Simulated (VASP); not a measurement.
# Pb (Im-3m) in VASP: relaxation of cell and atoms with PBEsol

Aim: the relaxation of cell and atoms of Pb with PBEsol.

All numbers are computed with VASP 6.6.1; they aren't measurements. Logs are shortened: lines on timing, memory, paths and dates and some standing lists are left out, and cuts for length are marked.

**1. The cell of the first run**

The structure is cubic, space group Im-3m (No. 229). The conventional cell has a = 3.905 Å, b = 3.905 Å, c = 3.905 Å, α = 90.00°, β = 90.00°, γ = 90.00°. Within 4.4 Å of Pb (site symmetry m-3m) lie 14 Pb at 3.38 to 3.91 Å.

This isn't the form of Pb at room conditions, which is fcc.

**2. Relaxation of cell and atoms, PBEsol**

Contents of INCAR:

```
SYSTEM = Pb
PREC     = Accurate       ! precision mode
ENCUT    = 600            ! plane-wave cutoff, eV
EDIFF    = 1E-6           ! SCF threshold, eV
ISMEAR   = 0              ! smearing method
SIGMA    = 0.1            ! smearing width, eV
LREAL    = .False.        ! projectors in reciprocal space
LASPH    = .True.         ! aspherical terms in the spheres
NELM     = 60             ! most SCF steps
ALGO     = Fast           ! electronic algorithm
ISIF     = 3              ! what is computed and relaxed
LWAVE    = .False.        ! write WAVECAR
LCHARG   = .False.        ! write CHGCAR
GGA      = PS             ! functional
IBRION   = 2              ! ionic algorithm
NSW      = 80             ! ionic steps
EDIFFG   = -0.01          ! ionic threshold
```

Contents of KPOINTS:

```
Automatic mesh
0
Gamma
  16 16 16
  0 0 0
```

Contents of POSCAR:

```
Pb
1.0
   -1.9526663090      1.9526663090      1.9526663090
    1.9526663090     -1.9526663090      1.9526663090
    1.9526663090      1.9526663090     -1.9526663090
Pb
1
Direct
    0.0000000000      0.0000000000      0.0000000000
```

Potentials or basis: VASP PAW PBE potentials, release 64 (Pb_d).

Started as:

```sh
cat potpaw_PBE.64/Pb_d/POTCAR > POTCAR
mpirun -np 1 vasp_std > vasp.out
```

OUTCAR:

```text
SYSTEM = Pb
   PREC = Accurate
   ENCUT = 600
   EDIFF = 1E-6
   ISMEAR = 0
   LREAL = .False.
   LASPH = .True.
   NELM = 60
   ISIF = 3
   GGA = PS
   IBRION = 2
   NSW = 80
   EDIFFG = -0.01

 ion  position               nearest neighbor table
   1  0.000  0.000  0.000-

  LATTYP: Found a body centered cubic cell.
 ALAT       =     3.9053326180

  Lattice vectors:

 A1 = (  -1.9526663090,   1.9526663090,   1.9526663090)
 A2 = (   1.9526663090,  -1.9526663090,   1.9526663090)
 A3 = (   1.9526663090,   1.9526663090,  -1.9526663090)

Analysis of symmetry for initial positions (statically):
=====================================================================
 Subroutine PRICEL returns:
 Original cell was already a primitive cell.

 Routine SETGRP: Setting up the symmetry group for a
 body centered cubic supercell.

 Subroutine GETGRP returns: Found 48 space group operations
 (whereof 48 operations were pure point group operations)
 out of a pool of 48 trial point group operations.

The static configuration has the point symmetry O_h .

Analysis of symmetry for dynamics (positions and initial velocities):
=====================================================================
 Subroutine PRICEL returns:
 Original cell was already a primitive cell.

 Routine SETGRP: Setting up the symmetry group for a
 body centered cubic supercell.

 Subroutine GETGRP returns: Found 48 space group operations
 (whereof 48 operations were pure point group operations)
 out of a pool of 48 trial point group operations.

The dynamic configuration has the point symmetry O_h .

 Subroutine INISYM returns: Found 48 space group operations
 (whereof 48 operations are pure point group operations),
 and found     1 'primitive' translations

----------------------------------------------------------------------------------------

                                     Primitive cell

  volume of cell :      29.7813

  direct lattice vectors                    reciprocal lattice vectors
    -1.952666309  1.952666309  1.952666309     0.000000000  0.256060136  0.256060136
     1.952666309 -1.952666309  1.952666309     0.256060136  0.000000000  0.256060136
     1.952666309  1.952666309 -1.952666309     0.256060136  0.256060136  0.000000000

  length of vectors
     3.382117257  3.382117257  3.382117257     0.362123717  0.362123717  0.362123717

  position of ions in fractional coordinates (direct lattice)
     0.000000000  0.000000000  0.000000000

  ion indices of the primitive-cell ions
   primitive index   ion index
                 1           1

----------------------------------------------------------------------------------------

 KPOINTS: Automatic mesh

Automatic generation of k-mesh.
 Grid dimensions read from file:
 generate k-points for:   16   16   16

 Generating k-lattice:

  Cartesian coordinates                     Fractional coordinates (reciprocal lattice)
     0.000000000  0.016003758  0.016003758     0.062500000  0.000000000  0.000000000
     0.016003758  0.000000000  0.016003758     0.000000000  0.062500000  0.000000000
     0.016003758  0.016003758  0.000000000     0.000000000  0.000000000  0.062500000

  Length of vectors
     0.022632732  0.022632732  0.022632732

  Shift w.r.t. Gamma in fractional coordinates (k-lattice)
     0.000000000  0.000000000  0.000000000

 Subroutine IBZKPT returns following result:
 ===========================================

 Found    145 irreducible k-points:

 Following reciprocal coordinates:
            Coordinates               Weight
  0.000000  0.000000  0.000000      1.000000
  0.062500  0.000000  0.000000     12.000000
  0.125000  0.000000  0.000000     12.000000
  0.187500  0.000000  0.000000     12.000000
  0.250000  0.000000  0.000000     12.000000
  0.312500  0.000000  0.000000     12.000000
[... 16 lines left out ...]
  0.187500  0.187500  0.000000     24.000000
  0.250000  0.187500  0.000000     48.000000
 [... further k-points ...]
   k-points           NKPTS =    145   k-points in BZ     NKDIM =    145   number of bands    NBANDS=     11
   number of dos      NEDOS =    301   number of ions     NIONS =      1
   total plane-waves  NPLWV =  21952
   dimension x,y,z NGX =    28 NGY =   28 NGZ =   28
   dimension x,y,z NGXF=    56 NGYF=   56 NGZF=   56
   ions per type =               1
   NGX,Y,Z   is equivalent  to a cutoff of  13.76, 13.76, 13.76 a.u.
   NGXF,Y,Z  is equivalent  to a cutoff of  27.53, 27.53, 27.53 a.u.
 SYSTEM =  Pb
   PREC   = accura    normal or accurate (medium, high low for compatibility)
   ISTART =      0    job   : 0-new  1-cont  2-samecut
   ICHARG =      2    charge: 1-file 2-atom 10-const
   ISPIN  =      1    spin polarized calculation?
   LNONCOLLINEAR =      F non collinear calculations
   LSORBIT =      F    spin-orbit coupling
   LASPH  =      T    aspherical Exc in radial PAW
   ENCUT  =  600.0 eV  44.10 Ry    6.64 a.u.   6.75  6.75  6.75*2*pi/ulx,y,z
   NELM   =     60;   NELMIN=  2; NELMDL= -5     # of ELM steps
   EDIFF  = 0.1E-05   stopping-criterion for ELM
   LREAL  =      F    real-space projection
   EDIFFG = -.1E-01   stopping-criterion for IOM
   NSW    =     80    number of steps for IOM
   IBRION =      2    ionic relax: 0-MD 1-quasi-New 2-CG
   NFREE  =      1    steps in history (QN), initial steepest desc. (CG)
   ISIF   =      3    stress and relaxation
   ISYM   =      2    0-nonsym 1-usesym 2-fastsym
   POTIM  = 0.5000    time-step for ionic-motion
   TEBEG  =    0.0;   TEEND  =   0.0 temperature during run
   PSTRESS=    0.0 pullay stress
   NELECT =      14.0000    total number of electrons
   NUPDOWN=      -1.0000    fix difference up-down
   EMIN   =  10.00;   EMAX   =-10.00  energy-range for DOS
   EFERMI =   0.00;   METHOD = LEGACY
   ISMEAR =     0;   SIGMA  =   0.10  broadening in eV -4-tet -1-fermi 0-gaus
   EFERMI_NEDOS =   21; number of points for ismear=-14 and -15
   IALGO  =     68    algorithm
   IMIX   =      4    mixing-type and parameters
     AMIX     =   0.40;   BMIX     =  1.00
     AMIX_MAG =   1.60;   BMIX_MAG =  1.00
  volume/ion in A,a.u.               =      29.78       200.97
  Fermi-wavevector in a.u.,A,eV,Ry     =   1.272925  2.405479 22.046037  1.620338
  Thomas-Fermi vector in A             =   2.405777
   LORBIT       =      0    0 simple, 1 ext, 2 COOP (PROOUT), +10 PAW based schemes
   GGA     = PS    functional components
   LHFCALC =     F    Hartree Fock is set to
   AEXX    =    0.0000 exact exchange contribution
   IVDW    =     0    specifies the selected vdW correction
   LEPSILON=     F    determine dielectric tensor
   LRPA    =     F    only Hartree local field effects (RPA)
 conjugate gradient relaxation of ions
 non-spin polarized calculation
 RMM-DIIS sequential band-by-band and
 Gauss-broadening in eV      SIGMA  =   0.10
  energy-cutoff  :      600.00
  volume of cell :       29.78
 maximum number of plane-waves:      1009
   NGX = 13   NGY = 13   NGZ = 13

--------------------------------------- Ionic step        1  -------------------------------------------

 number of electron      14.0000003 magnetization

 Free energy of the ion-electron system (eV)
  ---------------------------------------------------
  ext. energy  EPLUGINS =         0.00000000
  ---------------------------------------------------
  free energy    TOTEN  =        -3.96116660 eV

  energy without entropy =       -3.95851575  energy(sigma->0) =       -3.95984117

------------------------ aborting loop because EDIFF is reached ----------------------------------------

  FORCE on cell =-STRESS in cart. coord.  units (eV):
  Direction    XX          YY          ZZ          XY          YZ          ZX
  --------------------------------------------------------------------------------------
  -------------------------------------------------------------------------------------
  Total        0.0363928      0.0363928      0.0363928      0.0000000     -0.0000000      0.0000000
  in kB        1.9578609      1.9578609      1.9578609      0.0000000     -0.0000000      0.0000000
  external PRESSURE =       1.9578609 kB  Pullay stress =       0.0000000 kB
[... 55 lines left out ...]
  energy  without entropy=       -3.9585953080  energy(sigma->0) =       -3.95990015

--------------------------------------- Ionic step        3  -------------------------------------------

 number of electron      14.0000003 magnetization

 Free energy of the ion-electron system (eV)
  ---------------------------------------------------
  ext. energy  EPLUGINS =         0.00000000
  ---------------------------------------------------
  free energy    TOTEN  =        -3.96121944 eV

  energy without entropy =       -3.95859365  energy(sigma->0) =       -3.95990654

 E-fermi :   7.3059     XC(G=0): -10.4153

 val. band max:        7.2682290223   @ k =   0.5000   0.5000   0.3750
 cond. band min:       7.3334217325   @ k =  -0.3125   0.5000   0.0625
 fundamental gap:      0.0651927101
 Fermi energy:         7.3058551859

 k-point     1 :       0.0000    0.0000    0.0000
  band No.  band energies     occupation
      1      -9.7920      2.00000
      2      -9.7920      2.00000
      3      -9.7920      2.00000
      4      -9.5393      2.00000
      5      -9.5393      2.00000
      6      -4.6054      2.00000
      7      15.0408      0.00000
      8      15.0408      0.00000
      9      15.0408      0.00000
     10      18.3983      0.00000
     11      18.3983      0.00000
[... 309 lines left out ...]
 k-point    24 :       0.2500    0.1875    0.0000
  band No.  band energies     occupation
      1      -9.8339      2.00000
      2      -9.7385      2.00000
      3      -9.5794      2.00000
      4      -9.5647      2.00000
      5      -9.4834      2.00000
      6      -1.7297      2.00000
      7       5.8606      2.00000
      8       8.6732      0.00000
      9      12.0325      0.00000
     10      16.9617      0.00000
     11      18.0967      0.00000

 [... further k-points ...]

------------------------ aborting loop because EDIFF is reached ----------------------------------------

  FORCE on cell =-STRESS in cart. coord.  units (eV):
  Direction    XX          YY          ZZ          XY          YZ          ZX
  --------------------------------------------------------------------------------------
  -------------------------------------------------------------------------------------
  Total        0.0020051      0.0020051      0.0020051      0.0000000     -0.0000000     -0.0000000
  in kB        0.1075213      0.1075213      0.1075213      0.0000000     -0.0000000     -0.0000000
  external PRESSURE =       0.1075213 kB  Pullay stress =       0.0000000 kB
[... 16 lines left out ...]
  FREE ENERGIE OF THE ION-ELECTRON SYSTEM (eV)
  ---------------------------------------------------
  free  energy   TOTEN  =        -3.9612194379 eV

  energy  without entropy=       -3.9585936471  energy(sigma->0) =       -3.95990654

 reached required accuracy - stopping structural energy minimisation
```

Wall time 3.4 min (1 thread of Intel Xeon 8259CL, shared host); peak memory 0.2 GiB.

What came out:

| Quantity | Value |
| --- | --- |
| Free energy | -3.9612 eV |
| Relaxed volume | 29.88 Å³/atom |
| Relaxed cell | a = 3.386 Å, b = 3.386 Å, c = 3.386 Å, α = 109.47°, β = 109.47°, γ = 109.47° |
| Space group after relaxing (to 0.1 Å) | Im-3m (No. 229) |
| Energy gained by relaxing | 0.1 meV/atom |
| Ionic steps | 3 |
| Pressure after relaxing | 0.0 GPa |
| Band gap on the k mesh | zero (bands 7 and 8 overlap by 9.80 eV) |

Final structure:
```
Pb
1.0
    -1.95477    1.95477    1.95477
     1.95477   -1.95477    1.95477
     1.95477    1.95477   -1.95477
Pb
1
Direct
  0.00000 0.00000 0.00000
```

Caveat: the PAW data sets were made with another functional, which shifts forces and pressure a little; spin-orbit coupling is left out, which moves the levels of the heavy elements.
